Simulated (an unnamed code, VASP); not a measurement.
**GeSe in VASP and in the unnamed code**

File INCAR:

```
PREC = Accurate
ENCUT = 500
EDIFF = 1E-6
ISMEAR = -1
SIGMA = 0.02
LREAL = F
LASPH = T
NELM = 200
ALGO = Normal
ISIF = 2
LWAVE = F
LCHARG = T
MAGMOM = 0 0 0 0 0 0 0 0 0 0 0 0 0 0 0 0 0 0 0 0 0 0 0 0
LORBIT = 11
LSORBIT = T
GGA_COMPAT = F
LORBMOM = T
GGA = PE
LVHAR = T
NBANDS = 98
KPAR = 4
```

File KPOINTS:

```
Automatic mesh
0
Gamma
  2 6 6
```

Contents of POSCAR:

```
GeSe
1.0
   11.0103042339      0.0000000000      0.0000000000
    0.0000000000      3.8043314356      0.0000000000
    0.0000000000      0.0000000000      4.5363774520
Ge Se
4 4
Direct
    0.1254375735      0.7500000000      0.8860310481
    0.6254375735      0.7500000000      0.6139689519
    0.3745624265      0.2500000000      0.3860310481
    0.8745624265      0.2500000000      0.1139689519
    0.8516134864      0.7500000000      0.4877997614
    0.3516134864      0.7500000000      0.0122002386
    0.6483865136      0.2500000000      0.9877997614
    0.1483865136      0.2500000000      0.5122002386
```

Input for the unnamed code:

```yaml
crystal:
  lattice:
    - [11.0103042339, 0.0, 0.0]
    - [0.0, 3.8043314356, 0.0]
    - [0.0, 0.0, 4.536377452]
  atoms:
    - { symbol: Ge, position: [0.1254375735, 0.75, 0.8860310481] }
    - { symbol: Ge, position: [0.6254375735, 0.75, 0.6139689519] }
    - { symbol: Ge, position: [0.3745624265, 0.25, 0.3860310481] }
    - { symbol: Ge, position: [0.8745624265, 0.25, 0.1139689519] }
    - { symbol: Se, position: [0.8516134864, 0.75, 0.4877997614] }
    - { symbol: Se, position: [0.3516134864, 0.75, 0.0122002386] }
    - { symbol: Se, position: [0.6483865136, 0.25, 0.9877997614] }
    - { symbol: Se, position: [0.1483865136, 0.25, 0.5122002386] }
kpoints:
  mp_grid: { grid: [2, 6, 6] }
  band_path:
    path:
      - [0.0, 0.0, 0.0]
      - [0.5, 0.0, 0.0]
      - [0.5, 0.5, 0.0]
      - [0.0, 0.5, 0.0]
      - [0.0, 0.0, 0.5]
      - [0.5, 0.0, 0.5]
      - [0.5, 0.5, 0.5]
      - [0.0, 0.5, 0.5]
    npoints: 1
hamiltonian:
  xc: pbe
scf:
  occupations: { method: fermi_dirac, width: 0.02 }
  n_extra_bands: 12
magnetization:
  noncollinear: true
  spin_orbit: true
output:
  forces: true
  stress: true
  eigenvalues: true
  write_density: true
  write_potential: true
  elf: true
  volumetric_format: npy
```

Alike in both runs: task single point; functional PBE; k mesh 2 × 6 × 6; occupations fermi-dirac, width 0.02 eV; non-collinear spin, spin-orbit coupling.

|  | VASP | unnamed code |
| --- | --- | --- |
| version | VASP 6.6.1 | unnamed code |
| potentials or method | VASP PAW PBE potentials, release 64 (Ge_d, Se) | plane waves, PAW |
| plane-wave cutoff (eV) | 500 | 420 |
| valence electrons in the cell | 80 | 120 |

The unnamed code gave:

```
pressure (GPa)                                                : 2.3
traceless stress, the component that is largest in VASP (GPa) : 0.30
rms of the force components (eV/Å)                            : 0.141
```

What did VASP give for the same quantities?

Pressure (GPa): 2.3; traceless stress, the component that is largest in VASP (GPa): 0.30; rms of the force components (eV/Å): 0.153.

Atom by atom the forces differ by 0.012 eV/Å (rms over components). VASP's potentials hold 80 valence electrons a cell and the unnamed code's 120, so a difference there can come from the potentials and not from the codes.

Time and hardware:

|  | VASP | unnamed code |
| --- | --- | --- |
| wall time | not given | 98 s |
| run on | 4 cores (one MPI rank each) | 4 threads |
| processor | virtual AMD Turin | Arm Neoverse V1 |
| launch command | `mpirun -np 4 vasp_ncl > vasp.out` | `dft run input.yaml --threads 4 --pin off --max-ram 7372MiB --backend cpu --events-out ev --progress --plain --runs-dir out` |

Each run was timed once on a shared host, so it is rough. A time includes anything else that the run computed. The unnamed code was a development build.
